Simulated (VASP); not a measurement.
CoSi2, 6 atoms in the cell. It takes space group Immm (No. 71, orthorhombic). The conventional cell has a = 3.644 Å, b = 3.785 Å, c = 5.352 Å, α = 90.00°, β = 90.00°, γ = 90.00°. Within 3.0 Å of Co (site symmetry mmm) lie 8 Si at 2.27 to 2.31 Å. Within 3.0 Å of Si (site symmetry mm2) lie 4 Co at 2.27 to 2.31 Å and 6 Si at 2.63 to 2.70 Å.  This cell differs from its parent crystal: uniaxial strain along a: -3.0 %.

```yaml
Program: VASP 6.6.1
Task: single point
Functional: PBEsol
Potentials_or_basis: VASP PAW PBE potentials, release 64 (Co, Si)
Cutoff: 520 eV
k_mesh: 10 × 10 × 8
Occupations: gaussian, width 0.1 eV
Spin: no spin polarisation
Dipole_correction: no
Further_INCAR_settings: ALGO = Normal; EDIFF = 1e-07; NBANDS = 26
```

Potentials or basis: VASP PAW PBE potentials, release 64 (Co, Si).

The run is started by

```bash
$ cat potpaw_PBE.64/Co/POTCAR potpaw_PBE.64/Si/POTCAR > POTCAR
$ mpirun -np 1 vasp_std > vasp.out
```

Hardware: 1 thread of Intel(R) Xeon(R) Platinum 8488C (Sapphire Rapids), with other jobs on the host.

Q: How long does it take, and how much memory?

A: Run time: 3.2 min on 1 thread of Intel(R) Xeon(R) Platinum 8488C (Sapphire Rapids), on a shared host, peak memory 0.38 GiB. Counts: scf iterations 15, k points 180.
